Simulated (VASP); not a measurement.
# Sc (Im-3m) in VASP: notebook

Runs on Sc. Level: PBE. Tasks: single point.

All numbers are computed with VASP 6.6.1; they aren't measurements. Logs are shortened: lines on timing, memory, paths and dates and some standing lists are left out, and cuts for length are marked.

### 1 The cell of the first run

The structure is cubic, space group Im-3m (No. 229). The conventional cell has a = 3.677 Å, b = 3.677 Å, c = 3.677 Å, α = 90.00°, β = 90.00°, γ = 90.00°. Within 4.2 Å of Sc (site symmetry m-3m) lie 14 Sc at 3.18 to 3.68 Å.

This isn't the form of Sc at room conditions, which is hcp.

### 2 Single point, PBE, collinear spin

Input file INCAR:

```
SYSTEM = Sc
  PREC = Accurate
  ENCUT = 520
  EDIFF = 1E-6
  ISMEAR = -1
  SIGMA = 0.05
  LREAL = .FALSE.
  LASPH = .TRUE.
  NELM = 150
  ALGO = Normal
  ISIF = 2
  LWAVE = .FALSE.
  LCHARG = .TRUE.
  ISPIN = 2
  MAGMOM = 1
  LORBIT = 11
  LMAXMIX = 4
  GGA = PE
  LELF = .TRUE.
  LVHAR = .TRUE.
  NBANDS = 16
```

Input file KPOINTS:

```
regular mesh
0
G
  12 12 12
  0 0 0
```

Input file POSCAR:

```
Sc
1.0
   -1.8383402940      1.8383402940      1.8383402940
    1.8383402940     -1.8383402940      1.8383402940
    1.8383402940      1.8383402940     -1.8383402940
Sc
1
Direct
    0.0000000000      0.0000000000      0.0000000000
```

Potentials or basis: VASP PAW PBE potentials, release 64 (Sc_sv).

Command:

```bash
$ cat potpaw_PBE.64/Sc_sv/POTCAR > POTCAR
$ mpirun -np 1 vasp_std > vasp.out
```

OUTCAR:

```text
SYSTEM = Sc
   PREC = Accurate
   ENCUT = 520
   EDIFF = 1E-6
   ISMEAR = -1
   LREAL = .FALSE.
   LASPH = .TRUE.
   NELM = 150
   ISIF = 2
   ISPIN = 2
   LORBIT = 11
   GGA = PE

 ion  position               nearest neighbor table
   1  0.000  0.000  0.000-

  LATTYP: Found a body centered cubic cell.
 ALAT       =     3.6766805880

  Lattice vectors:

 A1 = (  -1.8383402940,   1.8383402940,   1.8383402940)
 A2 = (   1.8383402940,  -1.8383402940,   1.8383402940)
 A3 = (   1.8383402940,   1.8383402940,  -1.8383402940)

Analysis of symmetry for initial positions (statically):
=====================================================================
 Subroutine PRICEL returns:
 Original cell was already a primitive cell.

 Routine SETGRP: Setting up the symmetry group for a
 body centered cubic supercell.

 Subroutine GETGRP returns: Found 48 space group operations
 (whereof 48 operations were pure point group operations)
 out of a pool of 48 trial point group operations.

The static configuration has the point symmetry O_h .

Analysis of symmetry for dynamics (positions and initial velocities):
=====================================================================
 Subroutine PRICEL returns:
 Original cell was already a primitive cell.

 Routine SETGRP: Setting up the symmetry group for a
 body centered cubic supercell.

 Subroutine GETGRP returns: Found 48 space group operations
 (whereof 48 operations were pure point group operations)
 out of a pool of 48 trial point group operations.

The dynamic configuration has the point symmetry O_h .

Analysis of structural, dynamic, and magnetic symmetry:
=====================================================================
 Subroutine PRICEL returns:
 Original cell was already a primitive cell.

 Routine SETGRP: Setting up the symmetry group for a
 body centered cubic supercell.

 Subroutine GETGRP returns: Found 48 space group operations
 (whereof 48 operations were pure point group operations)
 out of a pool of 48 trial point group operations.

The overall configuration has the point symmetry O_h .

 Subroutine INISYM returns: Found 48 space group operations
 (whereof 48 operations are pure point group operations),
 and found     1 'primitive' translations

----------------------------------------------------------------------------------------

                                     Primitive cell

  volume of cell :      24.8506

  direct lattice vectors                    reciprocal lattice vectors
    -1.838340294  1.838340294  1.838340294     0.000000000  0.271984464  0.271984464
     1.838340294 -1.838340294  1.838340294     0.271984464  0.000000000  0.271984464
     1.838340294  1.838340294 -1.838340294     0.271984464  0.271984464  0.000000000

  length of vectors
     3.184098791  3.184098791  3.184098791     0.384644118  0.384644118  0.384644118

  position of ions in fractional coordinates (direct lattice)
     0.000000000  0.000000000  0.000000000

  ion indices of the primitive-cell ions
   primitive index   ion index
                 1           1

----------------------------------------------------------------------------------------

 KPOINTS: regular mesh

Automatic generation of k-mesh.
 Grid dimensions read from file:
 generate k-points for:   12   12   12

 Generating k-lattice:

  Cartesian coordinates                     Fractional coordinates (reciprocal lattice)
     0.000000000  0.022665372  0.022665372     0.083333333  0.000000000  0.000000000
     0.022665372  0.000000000  0.022665372     0.000000000  0.083333333  0.000000000
     0.022665372  0.022665372  0.000000000     0.000000000  0.000000000  0.083333333

  Length of vectors
     0.032053677  0.032053677  0.032053677

  Shift w.r.t. Gamma in fractional coordinates (k-lattice)
     0.000000000  0.000000000  0.000000000

 Subroutine IBZKPT returns following result:
 ===========================================

 Found     72 irreducible k-points:

 Following reciprocal coordinates:
            Coordinates               Weight
  0.000000  0.000000  0.000000      1.000000
  0.083333  0.000000  0.000000     12.000000
  0.166667  0.000000  0.000000     12.000000
  0.250000  0.000000  0.000000     12.000000
  0.333333  0.000000  0.000000     12.000000
  0.416667  0.000000  0.000000     12.000000
[... 16 lines left out ...]
  0.333333  0.083333  0.083333     24.000000
  0.416667  0.083333  0.083333     12.000000
 [... further k-points ...]
   k-points           NKPTS =     72   k-points in BZ     NKDIM =     72   number of bands    NBANDS=     16
   number of dos      NEDOS =    301   number of ions     NIONS =      1
   total plane-waves  NPLWV =  13824
   dimension x,y,z NGX =    24 NGY =   24 NGZ =   24
   dimension x,y,z NGXF=    48 NGYF=   48 NGZF=   48
   ions per type =               1
   NGX,Y,Z   is equivalent  to a cutoff of  12.53, 12.53, 12.53 a.u.
   NGXF,Y,Z  is equivalent  to a cutoff of  25.06, 25.06, 25.06 a.u.
 SYSTEM =  Sc
   PREC   = accura    normal or accurate (medium, high low for compatibility)
   ISTART =      0    job   : 0-new  1-cont  2-samecut
   ICHARG =      2    charge: 1-file 2-atom 10-const
   ISPIN  =      2    spin polarized calculation?
   LNONCOLLINEAR =      F non collinear calculations
   LSORBIT =      F    spin-orbit coupling
   LASPH  =      T    aspherical Exc in radial PAW
   ENCUT  =  520.0 eV  38.22 Ry    6.18 a.u.   5.92  5.92  5.92*2*pi/ulx,y,z
   NELM   =    150;   NELMIN=  2; NELMDL= -5     # of ELM steps
   EDIFF  = 0.1E-05   stopping-criterion for ELM
   LREAL  =      F    real-space projection
   EDIFFG = 0.1E-04   stopping-criterion for IOM
   NSW    =      0    number of steps for IOM
   IBRION =     -1    ionic relax: 0-MD 1-quasi-New 2-CG
   NFREE  =      0    steps in history (QN), initial steepest desc. (CG)
   ISIF   =      2    stress and relaxation
   ISYM   =      2    0-nonsym 1-usesym 2-fastsym
   POTIM  = 0.5000    time-step for ionic-motion
   TEBEG  =    0.0;   TEEND  =   0.0 temperature during run
   PSTRESS=    0.0 pullay stress
   NELECT =      11.0000    total number of electrons
   NUPDOWN=      -1.0000    fix difference up-down
   EMIN   =  10.00;   EMAX   =-10.00  energy-range for DOS
   EFERMI =   0.00;   METHOD = LEGACY
   ISMEAR =    -1;   SIGMA  =   0.05  broadening in eV -4-tet -1-fermi 0-gaus
   EFERMI_NEDOS =   21; number of points for ismear=-14 and -15
   IALGO  =     38    algorithm
   IMIX   =      4    mixing-type and parameters
     AMIX     =   0.40;   BMIX     =  1.00
     AMIX_MAG =   1.60;   BMIX_MAG =  1.00
  volume/ion in A,a.u.               =      24.85       167.70
  Fermi-wavevector in a.u.,A,eV,Ry     =   1.247651  2.357719 21.179282  1.556633
  Thomas-Fermi vector in A             =   2.381774
   LORBIT       =     11    0 simple, 1 ext, 2 COOP (PROOUT), +10 PAW based schemes
   GGA     = PE    functional components
   LHFCALC =     F    Hartree Fock is set to
   AEXX    =    0.0000 exact exchange contribution
   IVDW    =     0    specifies the selected vdW correction
   LEPSILON=     F    determine dielectric tensor
   LRPA    =     F    only Hartree local field effects (RPA)
 spin polarized calculation
  energy-cutoff  :      520.00
  volume of cell :       24.85
 maximum number of plane-waves:       682
   NGX = 11   NGY = 11   NGZ = 11

 number of electron      11.0000001 magnetization       0.0029297

 number of electron      11.0000001 magnetization      -0.0008617

 Free energy of the ion-electron system (eV)
  ---------------------------------------------------
  ext. energy  EPLUGINS =         0.00000000
  ---------------------------------------------------
  free energy    TOTEN  =        -6.15521150 eV

  energy without entropy =       -6.13360695  energy(sigma->0) =       -6.14440922

 E-fermi :   3.7463     XC(G=0):  -9.8499

 val. band max:        3.7283695817   @ k =   0.3333   0.1667   0.0833
 cond. band min:       3.7494444870   @ k =   0.2500   0.1667   0.0833
 fundamental gap:      0.0210749053
 Fermi energy:         3.7462663447

 spin component 1

 k-point     1 :       0.0000    0.0000    0.0000
  band No.  band energies     occupation
      1     -45.8703      1.00000
      2     -24.2826      1.00000
      3     -24.2826      1.00000
      4     -24.2826      1.00000
      5      -1.4762      1.00000
      6       5.1834      0.00000
[... 8 lines left out ...]
     15      22.2968      0.00000
     16      24.3104      0.00000

 k-point     2 :       0.0833    0.0000    0.0000
  band No.  band energies     occupation
      1     -45.8662      1.00000
      2     -24.3090      1.00000
      3     -24.2910      1.00000
      4     -24.2827      1.00000
      5      -1.2921      1.00000
      6       5.0930      0.00000
[... 8 lines left out ...]
     15      22.1865      0.00000
     16      22.8307      0.00000
[... 387 lines left out ...]
      5       2.0304      1.00000
      6       3.9184      0.03097
[... 8 lines left out ...]
     15      23.0017      0.00000
     16      24.1906      0.00000

 k-point    24 :       0.4167    0.0833    0.0833
  band No.  band energies     occupation
      1     -45.8081      1.00000
      2     -24.6381      1.00000
      3     -24.4221      1.00000
      4     -24.3085      1.00000
      5       2.2960      1.00000
      6       3.8931      0.05042
[... 8 lines left out ...]
     15      23.0233      0.00000
     16      23.9471      0.00000

 [... further k-points ...]

 spin component 2

 k-point     1 :       0.0000    0.0000    0.0000
  band No.  band energies     occupation
      1     -45.8706      1.00000
      2     -24.2829      1.00000
      3     -24.2829      1.00000
      4     -24.2829      1.00000
      5      -1.4771      1.00000
      6       5.1829      0.00000
[... 8 lines left out ...]
     15      22.2961      0.00000
     16      24.3098      0.00000

 k-point     2 :       0.0833    0.0000    0.0000
  band No.  band energies     occupation
      1     -45.8665      1.00000
      2     -24.3093      1.00000
      3     -24.2913      1.00000
      4     -24.2830      1.00000
      5      -1.2929      1.00000
      6       5.0925      0.00000
[... 8 lines left out ...]
     15      22.1858      0.00000
     16      22.8300      0.00000
[... 387 lines left out ...]
      5       2.0297      1.00000
      6       3.9177      0.03140
[... 8 lines left out ...]
     15      23.0009      0.00000
     16      24.1897      0.00000

 k-point    24 :       0.4167    0.0833    0.0833
  band No.  band energies     occupation
      1     -45.8084      1.00000
      2     -24.6384      1.00000
      3     -24.4224      1.00000
      4     -24.3088      1.00000
      5       2.2953      1.00000
      6       3.8925      0.05098
[... 8 lines left out ...]
     15      23.0226      0.00000
     16      23.9462      0.00000

 [... further k-points ...]

------------------------ aborting loop because EDIFF is reached ----------------------------------------

  FORCE on cell =-STRESS in cart. coord.  units (eV):
  Direction    XX          YY          ZZ          XY          YZ          ZX
  --------------------------------------------------------------------------------------
  -------------------------------------------------------------------------------------
  Total        0.0097668      0.0097668      0.0097668     -0.0000000      0.0000000      0.0000000
  in kB        0.6296857      0.6296857      0.6296857     -0.0000000      0.0000000      0.0000000
  external PRESSURE =       0.6296857 kB  Pullay stress =       0.0000000 kB

 VOLUME and BASIS-vectors are now :
 -----------------------------------------------------------------------------
  energy-cutoff  :      520.00
  volume of cell :       24.85
      direct lattice vectors                 reciprocal lattice vectors
    -1.838340294  1.838340294  1.838340294     0.000000000  0.271984464  0.271984464
     1.838340294 -1.838340294  1.838340294     0.271984464  0.000000000  0.271984464
     1.838340294  1.838340294 -1.838340294     0.271984464  0.271984464  0.000000000

 POSITION                                       TOTAL-FORCE (eV/Angst)
 -----------------------------------------------------------------------------------
      0.00000      0.00000      0.00000         0.000000     -0.000000      0.000000
 -----------------------------------------------------------------------------------
    total drift:                                0.000000      0.000000     -0.000000

  FREE ENERGIE OF THE ION-ELECTRON SYSTEM (eV)
  ---------------------------------------------------
  free  energy   TOTEN  =        -6.1552114956 eV

  energy  without entropy=       -6.1336069500  energy(sigma->0) =       -6.14440922

 total charge

# of ion       s       p       d       tot
------------------------------------------
    1        2.268   6.108   0.981   9.357

 magnetization (x)

# of ion       s       p       d       tot
------------------------------------------
    1        0.000  -0.000  -0.000  -0.000
```

It took 2 min on 1 thread of Intel Xeon 8259CL, shared host; peak memory 0.17 GiB.

Results:

- Free energy: -6.1552 eV
- Pressure: 0.1 GPa
- Net moment: 0.00 μB per cell
- Valence electrons inside the program's atomic spheres: Sc 9.36

### 3 Single point, PBE, collinear spin (21.87 Å³/atom)

This run uses another cell than the first one, of 21.87 Å³/atom.

Input file INCAR:

```
PREC     = Accurate       # precision mode
ENCUT    = 520            # plane-wave cutoff, eV
EDIFF    = 1E-7           # SCF threshold, eV
ISMEAR   = -1             # smearing method
SIGMA    = 0.05           # smearing width, eV
LREAL    = F              # projectors in reciprocal space
LASPH    = T              # aspherical terms in the spheres
NELM     = 150            # most SCF steps
ALGO     = Normal         # electronic algorithm
ISIF     = 2              # what is computed and relaxed
LWAVE    = F              # write WAVECAR
LCHARG   = F              # write CHGCAR
ISPIN    = 2              # spin polarisation
MAGMOM   = 1              # initial moments
LORBIT   = 11             # projections on sites
LMAXMIX  = 4              # l up to which the mixer works
GGA      = PE             # functional
NBANDS   = 16             # bands
```

Input file KPOINTS:

```
Automatic mesh
0
Gamma
  14 14 14
```

Input file POSCAR:

```
Sc
1.0
   -1.7616520377      1.7616520377      1.7616520377
    1.7616520377     -1.7616520377      1.7616520377
    1.7616520377      1.7616520377     -1.7616520377
Sc
1
Direct
    0.0000000000      0.0000000000      0.0000000000
```

Potentials or basis: VASP PAW PBE potentials, release 64 (Sc_sv).

Command:

```bash
$ cat potpaw_PBE.64/Sc_sv/POTCAR > POTCAR
$ mpirun -np 1 vasp_std > vasp.out
```

Run time: 2.6 min. Hardware: 1 thread of Intel Xeon 8259CL, shared host; peak memory 0.18 GiB.

It converged, with:

| Item | Value |
| --- | --- |
| Free energy | -6.0815 eV |
| Pressure | 8.4 GPa |
| Net moment | 0.00 μB per cell |
| Valence electrons inside the program's atomic spheres | Sc 9.50 |

Levels at points of the mesh, in eV from the Fermi level:
Spin up:
```tsv
k point	band 3	band 4	band 5	band 6	band 7	band 8
(0.00, 0.00, 0.00)	-27.61	-27.61	-5.46	1.61	1.61	1.61
(0.50, 0.00, 0.00)	-27.80	-27.62	-1.97	0.24	0.73	3.23
(0.50, 0.50, 0.50)	-28.01	-28.01	-1.52	-1.52	4.43	4.43
```
Spin down:
| k point | band 3 | band 4 | band 5 | band 6 | band 7 | band 8 |
| --- | --- | --- | --- | --- | --- | --- |
| (0.00, 0.00, 0.00) | -27.61 | -27.61 | -5.46 | 1.61 | 1.61 | 1.61 |
| (0.50, 0.00, 0.00) | -27.80 | -27.62 | -1.97 | 0.24 | 0.73 | 3.23 |
| (0.50, 0.50, 0.50) | -28.01 | -28.01 | -1.52 | -1.52 | 4.43 | 4.43 |

Caveat: the cell stands under pressure.

### 4 Single point, PBE, collinear spin (22.86 Å³/atom)

This run uses another cell than the first one, of 22.86 Å³/atom.

Input file INCAR:

```
PREC = Accurate
ENCUT = 520
EDIFF = 1E-6
ISMEAR = -1
SIGMA = 0.05
LREAL = F
LASPH = T
NELM = 150
ALGO = Normal
ISIF = 2
LWAVE = F
LCHARG = T
ISPIN = 2
MAGMOM = 1
LORBIT = 11
LMAXMIX = 4
GGA = PE
LELF = T
LVHAR = T
NBANDS = 16
```

KPOINTS is that of step 3.

Input file POSCAR:

```
Sc
1.0
   -1.7879492287      1.7879492287      1.7879492287
    1.7879492287     -1.7879492287      1.7879492287
    1.7879492287      1.7879492287     -1.7879492287
Sc
1
Direct
    0.0000000000      0.0000000000      0.0000000000
```

Command:

```bash
$ cat potpaw_PBE.64/Sc_sv/POTCAR > POTCAR
$ mpirun -np 1 vasp_std > vasp.out
```

Wall time 2.2 min (1 thread of Intel Xeon 8259CL, shared host); peak memory 0.18 GiB.

It converged, with:

```yaml
Free_energy: -6.1238 eV
Pressure: 5.2 GPa
Net_moment: 0.00 μB per cell
Valence_electrons_inside_the_program's_atomic_spheres: Sc 9.44
```

Levels at points of the mesh, in eV from the Fermi level:
Spin up:
```csv
k point,band 1,band 2,band 3,band 4,band 5,band 6,band 7,band 8,band 9,band 10
"(0.00, 0.00, 0.00)",-49.40,-27.76,-27.76,-27.76,-5.38,1.55,1.55,1.55,3.09,3.09
"(0.50, 0.00, 0.00)",-49.31,-28.26,-27.92,-27.76,-1.90,0.26,0.61,3.08,3.44,4.54
"(0.50, 0.50, 0.50)",-49.25,-28.11,-28.11,-28.11,-1.40,-1.40,4.21,4.21,4.21,6.68
```
Spin down:
```
           k point  band 3  band 4  band 5  band 6  band 7  band 8
(0.00, 0.00, 0.00)  -27.76  -27.76   -5.38    1.55    1.55    1.55
(0.50, 0.00, 0.00)  -27.92  -27.76   -1.90    0.26    0.61    3.08
(0.50, 0.50, 0.50)  -28.11  -28.11   -1.40   -1.40    4.21    4.21
```

Caveat: the cell stands under pressure.

### 5 Overview

```tsv
cell	k mesh	gap on the mesh (eV)	pressure (GPa)	moment (μB)
a = 3.184 Å, angles 109.5°, 1 atom	12 × 12 × 12	none	0.1	0.00
a = 3.051 Å, angles 109.5°, 1 atom	14 × 14 × 14	none	8.4	0.00
a = 3.097 Å, angles 109.5°, 1 atom	14 × 14 × 14	none	5.2	0.00
```

Alike in all rows: task single point; level PBE; potentials or basis VASP PAW PBE potentials, release 64 (Sc_sv); spin collinear; cutoff (eV) 520; smearing fermi-dirac 0.05 eV.

Caveats: the cell stands under pressure (at least some runs).

Absolute energies hang on the potentials; compare differences alone.

The gap in the log of VASP goes by the Fermi energy; the results here count the filled bands.